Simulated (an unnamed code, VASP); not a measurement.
One calculation of SbAs, two programs

```
As Sb
1.0
     3.83101    0.00000    0.00000
    -1.91551    3.31775    0.00000
     0.00000    0.00000   28.00000
As Sb
1 1
Direct
  0.33333 0.66667 0.52705
  0.66667 0.33333 0.47295
```

Alike in both runs: functional PBE; dispersion D3(BJ); k mesh 6 × 6 × 1; occupations gaussian, width 0.1 eV; no spin polarisation.

The unnamed code relaxed the structure, and its values are those at the end. VASP's run is a single point on that final structure, the one shown.

|  | VASP | unnamed code |
| --- | --- | --- |
| version | VASP 6.6.1 | unnamed code |
| potentials or method | VASP PAW PBE potentials, release 64 (As_d, Sb_d_GW) | scalar-relativistic, plane waves, PAW |
| plane-wave cutoff (eV) | 400 | 420 |
| valence electrons in the cell | 30 | 30 |

The unnamed code gave:

* gap on the k mesh at the Fermi level (eV): 1.43
* least direct gap on the mesh (eV): 1.81
* rms of the force components (eV/Å): 0.001

Q: What did VASP give for the same quantities?

A: gap on the k mesh at the Fermi level (eV): 1.43; least direct gap on the mesh (eV): 1.80; rms of the force components (eV/Å): 0.008.

Neither program's run includes spin-orbit coupling.

Cost of the runs:

- unnamed code: 35 s of wall time on 1 thread of an Intel Xeon Platinum 8175M (Skylake/Cascade Lake), started by `dft run input.yaml --threads 1 --pin off --max-ram 3072MiB --backend cpu --events-out ev --progress --plain --runs-dir out`.

Each time is that of a single run on a host shared with other jobs, which can slow it. The unnamed code's time covers its whole relaxation, of 7 steps. The unnamed code was a development build. These times show the scale of the cost.
